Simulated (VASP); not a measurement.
# MoS2 (v_r1.a) in VASP: single point with PBEsol+D3(BJ)

Aim: the single point of MoS2 (v_r1.a) with PBEsol+D3(BJ).

Everything below comes from runs of VASP 6.6.1. Logs are shortened: lines on timing, memory, paths and dates and some standing lists are left out, and cuts for length are marked.

## Step 1: The cell of the first run

The cell holds a slab with vacuum, 3 atoms: a = 3.120 Å, b = 3.120 Å, c = 24.460 Å, α = 90.00°, β = 90.00°, γ = 120.00°.

## Step 2: Single point, PBEsol+D3(BJ)

INCAR

```
ALGO = Normal
DIPOL = 0.5 0.5 0.380
EDIFF = 1E-6
ENCUT = 400
GGA = PS
GGA_COMPAT = F
IDIPOL = 3
ISIF = 2
ISMEAR = 0
IVDW = 12
LASPH = T
LCHARG = F
LDIPOL = T
LREAL = F
LWAVE = F
NBANDS = 20
NELM = 120
NELMDL = -8
PREC = Accurate
SIGMA = 0.04
```

KPOINTS

```
k-points
0
Gamma
  12 12 1
```

POSCAR

```
MoS2
1.0
    3.1203657833      0.0000000000      0.0000000000
   -1.5601828917      2.7023160375      0.0000000000
    0.0000000000      0.0000000000     24.4600000000
S Mo
2 1
Direct
    0.6666666667      0.3333333333      0.3166712966
    0.6666666667      0.3333333333      0.4442607556
    0.3333333333      0.6666666667      0.3805615595
```

Potentials or basis: VASP PAW PBE potentials, release 64 (S, Mo_sv).

The run is started by

```console
$ cat potpaw_PBE.64/S/POTCAR potpaw_PBE.64/Mo_sv/POTCAR > POTCAR
$ mpirun -np 1 vasp_std > vasp.out
```

OUTCAR:

```text
EDIFF = 1E-6
   ENCUT = 400
   GGA = PS
   ISIF = 2
   ISMEAR = 0
   IVDW = 12
   LASPH = T
   LREAL = F
   NELM = 120
   NELMDL = -8
   PREC = Accurate
 IVDW          = 12

 ion  position               nearest neighbor table
   1  0.667  0.333  0.317-   3 2.38   3 2.38   3 2.38
   2  0.667  0.333  0.444-   3 2.38   3 2.38   3 2.38
   3  0.333  0.667  0.381-   2 2.38   2 2.38   2 2.38   1 2.38   1 2.38   1 2.38

  LATTYP: Found a hexagonal cell.
 ALAT       =     3.1203657833
 C/A-ratio  =     7.8388245798

  Lattice vectors:

 A1 = (   3.1203657833,   0.0000000000,   0.0000000000)
 A2 = (  -1.5601828917,   2.7023160375,   0.0000000000)
 A3 = (   0.0000000000,   0.0000000000,  24.4600000000)

Analysis of symmetry for initial positions (statically):
=====================================================================
 Subroutine PRICEL returns:
 Original cell was already a primitive cell.

 Routine SETGRP: Setting up the symmetry group for a
 hexagonal supercell.

 Subroutine GETGRP returns: Found  6 space group operations
 (whereof  6 operations were pure point group operations)
 out of a pool of 24 trial point group operations.

The static configuration has the point symmetry C_3v.

Analysis of symmetry for dynamics (positions and initial velocities):
=====================================================================
 Subroutine PRICEL returns:
 Original cell was already a primitive cell.

 Routine SETGRP: Setting up the symmetry group for a
 hexagonal supercell.

 Subroutine GETGRP returns: Found  6 space group operations
 (whereof  6 operations were pure point group operations)
 out of a pool of 24 trial point group operations.

The dynamic configuration has the point symmetry C_3v.

 Subroutine INISYM returns: Found  6 space group operations
 (whereof  6 operations are pure point group operations),
 and found     1 'primitive' translations

----------------------------------------------------------------------------------------

                                     Primitive cell

  volume of cell :     206.2520

  direct lattice vectors                    reciprocal lattice vectors
     3.120365783  0.000000000  0.000000000     0.320475249  0.185026471  0.000000000
    -1.560182892  2.702316038  0.000000000     0.000000000  0.370052942  0.000000000
     0.000000000  0.000000000 24.460000000     0.000000000  0.000000000  0.040883074

  length of vectors
     3.120365783  3.120365783 24.460000000     0.370052942  0.370052942  0.040883074

  position of ions in fractional coordinates (direct lattice)
     0.666666667  0.333333333  0.316671297
     0.666666667  0.333333333  0.444260756
     0.333333333  0.666666667  0.380561560

  ion indices of the primitive-cell ions
   primitive index   ion index
                 1           1
                 2           2
                 3           3

----------------------------------------------------------------------------------------

 KPOINTS: k-points

Automatic generation of k-mesh.
 Grid dimensions read from file:
 generate k-points for:   12   12    1

 Generating k-lattice:

  Cartesian coordinates                     Fractional coordinates (reciprocal lattice)
     0.026706271  0.015418873  0.000000000     0.083333333  0.000000000  0.000000000
     0.000000000  0.030837745  0.000000000     0.000000000  0.083333333  0.000000000
     0.000000000  0.000000000  0.040883074     0.000000000  0.000000000  1.000000000

  Length of vectors
     0.030837745  0.030837745  0.040883074

  Shift w.r.t. Gamma in fractional coordinates (k-lattice)
     0.000000000  0.000000000  0.000000000

 Subroutine IBZKPT returns following result:
 ===========================================

 Found     19 irreducible k-points:

 Following reciprocal coordinates:
            Coordinates               Weight
  0.000000  0.000000  0.000000      1.000000
  0.083333  0.000000  0.000000      6.000000
  0.166667  0.000000  0.000000      6.000000
  0.250000  0.000000  0.000000      6.000000
  0.333333 -0.000000  0.000000      6.000000
  0.416667 -0.000000  0.000000      6.000000
[... 11 lines left out ...]
  0.333333  0.250000  0.000000     12.000000
  0.333333  0.333333  0.000000      2.000000
   k-points           NKPTS =     19   k-points in BZ     NKDIM =     19   number of bands    NBANDS=     20
   number of dos      NEDOS =    301   number of ions     NIONS =      3
   total plane-waves  NPLWV =  64000
   dimension x,y,z NGX =    20 NGY =   20 NGZ =  160
   dimension x,y,z NGXF=    40 NGYF=   40 NGZF=  320
   ions per type =               2   1
   NGX,Y,Z   is equivalent  to a cutoff of  10.66, 10.66, 10.87 a.u.
   NGXF,Y,Z  is equivalent  to a cutoff of  21.31, 21.31, 21.75 a.u.
 SYSTEM =  unknown system
   PREC   = accura    normal or accurate (medium, high low for compatibility)
   ISTART =      0    job   : 0-new  1-cont  2-samecut
   ICHARG =      2    charge: 1-file 2-atom 10-const
   ISPIN  =      1    spin polarized calculation?
   LNONCOLLINEAR =      F non collinear calculations
   LSORBIT =      F    spin-orbit coupling
   LASPH  =      T    aspherical Exc in radial PAW
   ENCUT  =  400.0 eV  29.40 Ry    5.42 a.u.   5.09  5.09 39.89*2*pi/ulx,y,z
   NELM   =    120;   NELMIN=  2; NELMDL= -8     # of ELM steps
   EDIFF  = 0.1E-05   stopping-criterion for ELM
   LREAL  =      F    real-space projection
   EDIFFG = 0.1E-04   stopping-criterion for IOM
   NSW    =      0    number of steps for IOM
   IBRION =     -1    ionic relax: 0-MD 1-quasi-New 2-CG
   NFREE  =      0    steps in history (QN), initial steepest desc. (CG)
   ISIF   =      2    stress and relaxation
   ISYM   =      2    0-nonsym 1-usesym 2-fastsym
   POTIM  = 0.5000    time-step for ionic-motion
   TEBEG  =    0.0;   TEEND  =   0.0 temperature during run
   PSTRESS=    0.0 pullay stress
   NELECT =      26.0000    total number of electrons
   NUPDOWN=      -1.0000    fix difference up-down
   EMIN   =  10.00;   EMAX   =-10.00  energy-range for DOS
   EFERMI =   0.00;   METHOD = LEGACY
   ISMEAR =     0;   SIGMA  =   0.04  broadening in eV -4-tet -1-fermi 0-gaus
   EFERMI_NEDOS =   21; number of points for ismear=-14 and -15
   IALGO  =     38    algorithm
   IMIX   =      4    mixing-type and parameters
     AMIX     =   0.40;   BMIX     =  1.00
     AMIX_MAG =   1.60;   BMIX_MAG =  1.00
  volume/ion in A,a.u.               =      68.75       463.95
  Fermi-wavevector in a.u.,A,eV,Ry     =   0.820855  1.551192  9.167651  0.673803
  Thomas-Fermi vector in A             =   1.931911
   LORBIT       =      0    0 simple, 1 ext, 2 COOP (PROOUT), +10 PAW based schemes
   GGA     = PS    functional components
   LHFCALC =     F    Hartree Fock is set to
   AEXX    =    0.0000 exact exchange contribution
   IVDW    =    12    specifies the selected vdW correction
   LEPSILON=     F    determine dielectric tensor
   LRPA    =     F    only Hartree local field effects (RPA)
 non-spin polarized calculation
 Gauss-broadening in eV      SIGMA  =   0.04
  energy-cutoff  :      400.00
  volume of cell :      206.25
 maximum number of plane-waves:      3771
   NGX = 11   NGY = 11   NGZ = 79

 dipolmoment           0.000000      0.000000     -0.000136 electrons x Angstroem

 number of electron      26.0000003 magnetization

 dipolmoment           0.000000      0.000000      0.000182 electrons x Angstroem

 Free energy of the ion-electron system (eV)
  ---------------------------------------------------
  ext. energy  EPLUGINS =         0.00000000
  ---------------------------------------------------
  free energy    TOTEN  =       -23.41817869 eV

  energy without entropy =      -23.41817869  energy(sigma->0) =      -23.41817869

 E-fermi :  -2.2936     XC(G=0):  -3.2008

 val. band max:       -2.6313574842   @ k =   0.3333   0.3333   0.0000
 cond. band min:      -0.7490165062   @ k =   0.3333   0.3333   0.0000
 fundamental gap:      1.8823409780
 Fermi energy:        -2.2936026907

 k-point     1 :       0.0000    0.0000    0.0000
  band No.  band energies     occupation
      1     -63.3078      2.00000
      2     -37.5396      2.00000
      3     -37.2485      2.00000
      4     -37.2485      2.00000
      5     -16.9304      2.00000
      6     -15.5621      2.00000
[... 12 lines left out ...]
     19       2.9987      0.00000
     20       3.4657      0.00000

 k-point     2 :       0.0833    0.0000    0.0000
  band No.  band energies     occupation
      1     -63.3045      2.00000
      2     -37.5334      2.00000
      3     -37.2804      2.00000
      4     -37.2557      2.00000
      5     -16.8175      2.00000
      6     -15.5156      2.00000
[... 12 lines left out ...]
     19       3.1404      0.00000
     20       3.6297      0.00000

 k-point     3 :       0.1667    0.0000    0.0000
  band No.  band energies     occupation
      1     -63.2954      2.00000
      2     -37.5161      2.00000
      3     -37.3670      2.00000
      4     -37.2754      2.00000
      5     -16.4959      2.00000
      6     -15.3835      2.00000
[... 12 lines left out ...]
     19       3.5547      0.00000
     20       4.0592      0.00000

 k-point     4 :       0.2500    0.0000    0.0000
  band No.  band energies     occupation
      1     -63.2830      2.00000
      2     -37.4923      2.00000
      3     -37.4838      2.00000
      4     -37.3020      2.00000
      5     -16.0173      2.00000
      6     -15.1886      2.00000
[... 12 lines left out ...]
     19       4.2003      0.00000
     20       4.7370      0.00000

 k-point     5 :       0.3333   -0.0000    0.0000
  band No.  band energies     occupation
      1     -63.2706      2.00000
      2     -37.5984      2.00000
      3     -37.4684      2.00000
      4     -37.3286      2.00000
      5     -15.4749      2.00000
      6     -14.9730      2.00000
[... 12 lines left out ...]
     19       4.8835      0.00000
     20       5.3865      0.00000

 k-point     6 :       0.4167   -0.0000    0.0000
  band No.  band energies     occupation
      1     -63.2615      2.00000
      2     -37.6810      2.00000
      3     -37.4510      2.00000
      4     -37.3480      2.00000
      5     -15.0166      2.00000
      6     -14.7983      2.00000
[... 12 lines left out ...]
     19       5.1378      0.00000
     20       5.4358      0.00000

 k-point     7 :       0.5000    0.0000    0.0000
  band No.  band energies     occupation
      1     -63.2582      2.00000
      2     -37.7110      2.00000
      3     -37.4445      2.00000
      4     -37.3550      2.00000
      5     -14.8302      2.00000
      6     -14.7299      2.00000
[... 12 lines left out ...]
     19       5.2596      0.00000
     20       5.7507      0.00000
[... 162 lines left out ...]
 k-point    15 :       0.3333    0.1667    0.0000
  band No.  band energies     occupation
      1     -63.2582      2.00000
      2     -37.6534      2.00000
      3     -37.4445      2.00000
      4     -37.4156      2.00000
      5     -14.8554      2.00000
      6     -14.7088      2.00000
[... 12 lines left out ...]
     19       6.1013      0.00000
     20       6.1325      0.00000

 k-point    16 :       0.4167    0.1667    0.0000
  band No.  band energies     occupation
      1     -63.2553      2.00000
      2     -37.6733      2.00000
      3     -37.4389      2.00000
      4     -37.4281      2.00000
      5     -14.6922      2.00000
      6     -14.6424      2.00000
[... 12 lines left out ...]
     19       6.6455      0.00000
     20       6.6586      0.00000

 k-point    17 :       0.2500    0.2500    0.0000
  band No.  band energies     occupation
      1     -63.2582      2.00000
      2     -37.6261      2.00000
      3     -37.4445      2.00000
      4     -37.4439      2.00000
      5     -14.8636      2.00000
      6     -14.7017      2.00000
[... 12 lines left out ...]
     19       5.8637      0.00000
     20       6.1419      0.00000

 k-point    18 :       0.3333    0.2500    0.0000
  band No.  band energies     occupation
      1     -63.2536      2.00000
      2     -37.6317      2.00000
      3     -37.4901      2.00000
      4     -37.4358      2.00000
      5     -14.6129      2.00000
      6     -14.5882      2.00000
[... 12 lines left out ...]
     19       5.6958      0.00000
     20       6.7651      0.00000

 k-point    19 :       0.3333    0.3333    0.0000
  band No.  band energies     occupation
      1     -63.2519      2.00000
      2     -37.5969      2.00000
      3     -37.5444      2.00000
      4     -37.4326      2.00000
      5     -14.5422      2.00000
      6     -14.5199      2.00000
[... 12 lines left out ...]
     19       5.0012      0.00000
     20       7.0560      0.00000

------------------------ aborting loop because EDIFF is reached ----------------------------------------

 vacuum level on the upper side and lower side of the slab       (xc-potential included)        -0.009        -0.013

 Edisp (eV)   -0.74866

 E8    (eV) :    -0.4909

  FORCE on cell =-STRESS in cart. coord.  units (eV):
  Direction    XX          YY          ZZ          XY          YZ          ZX
  --------------------------------------------------------------------------------------
  -------------------------------------------------------------------------------------
  Total      -0.14303    -0.14303     0.04023     0.00000     0.00000    -0.00000
  in kB      -1.11105    -1.11105     0.31254     0.00000     0.00000    -0.00000
  external pressure =       -0.64 kB  Pullay stress =        0.00 kB

 VOLUME and BASIS-vectors are now :
 -----------------------------------------------------------------------------
  energy-cutoff  :      400.00
  volume of cell :      206.25
      direct lattice vectors                 reciprocal lattice vectors
     3.120365783  0.000000000  0.000000000     0.320475249  0.185026471  0.000000000
    -1.560182892  2.702316038  0.000000000     0.000000000  0.370052942  0.000000000
     0.000000000  0.000000000 24.460000000     0.000000000  0.000000000  0.040883074

 POSITION                                       TOTAL-FORCE (eV/Angst)
 -----------------------------------------------------------------------------------
      1.56018      0.90077      7.74578        -0.000000     -0.000000     -0.012684
      1.56018      0.90077     10.86662        -0.000000      0.000000      0.087590
     -0.00000      1.80154      9.30854         0.000000      0.000000     -0.074906
 -----------------------------------------------------------------------------------
    total drift:                                0.000001     -0.000001     -0.000299

  FREE ENERGIE OF THE ION-ELECTRON SYSTEM (eV)
  ---------------------------------------------------
  free  energy   TOTEN  =       -24.1668425936 eV

  energy  without entropy=      -24.1668425936  energy(sigma->0) =      -24.16684259

 vacuum level on the upper side and lower side of the slab         3.274         3.270
```

Run time: 95 s. Hardware: 1 thread of Intel Xeon Platinum 8259CL at 2.50GHz (Skylake/Cascade Lake), shared host; peak memory 0.26 GiB.

Results:

| Quantity | Value |
| --- | --- |
| Free energy | -24.1668 eV |
| Largest force | 0.088 eV/Å |
| Band gap on the k mesh | 1.88 eV, direct |
| Dispersion energy per atom | -0.250 eV |

Forces on the atoms (eV/Å):
```
S    0.000  0.000 -0.013
S    0.000  0.000  0.088
Mo   0.000  0.000 -0.075
```

Caveat: the PAW data sets were made with another functional, which shifts forces and pressure a little.
